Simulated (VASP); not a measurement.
Here is a VASP 6.6.1 calculation.

INCAR

```
  ALGO = Normal
  DIPOL = 0.5 0.5 0.500
  EDIFF = 1E-6
  ENCUT = 400
  GGA = PE
  GGA_COMPAT = False
  IDIPOL = 3
  ISIF = 2
  ISMEAR = 0
  IVDW = 12
  LASPH = True
  LCHARG = False
  LDIPOL = True
  LREAL = False
  LWAVE = False
  NBANDS = 20
  NELM = 120
  NELMDL = -8
  PREC = Accurate
  SIGMA = 0.1
```

Contents of KPOINTS:

```
k-points
0
Gamma
  15 15 1
```

File POSCAR:

```
NbTeS
1.0
    3.3470000000      0.0000000000      0.0000000000
   -1.6735000000      2.8985870265      0.0000000000
    0.0000000000      0.0000000000     32.0000000000
Nb S Te
1 1 1
Direct
    0.0000000000      0.0000000000      0.5055537711
    0.3333333333      0.6666666667      0.5491338187
    0.6666666667      0.3333333333      0.4451650687
```

Potentials or basis: VASP PAW PBE potentials, release 64 (Nb_sv, S, Te).

Command:

```sh
$ cat potpaw_PBE.64/Nb_sv/POTCAR potpaw_PBE.64/S/POTCAR potpaw_PBE.64/Te/POTCAR > POTCAR
$ mpirun -np 1 vasp_std > vasp.out
```

**Question.** Predict the largest force.

**Answer.** 1.356 eV/Å.

**Question.** Predict the band gap on the k mesh.

**Answer.** Zero (an odd number of electrons rules out a gap without spin polarisation).

**Question.** What does it give for the dispersion energy per atom?

**Answer.** -0.381 eV.

Forces on the atoms (eV/Å):
```
Nb   0.000  0.000 -0.127
S    0.000  0.000  1.356
Te   0.000  0.000 -1.229
```

Caveat: spin-orbit coupling is left out, which moves the levels of the heavy elements; an odd number of electrons without spin polarisation forces a metal; a magnetic or distorted state may lie lower.

Cost: the PBE+D3(BJ) single point behind this (3 atoms in its input) took 2.7 min of wall time on one MPI rank of Intel Xeon 8481C. The host was shared with other jobs.
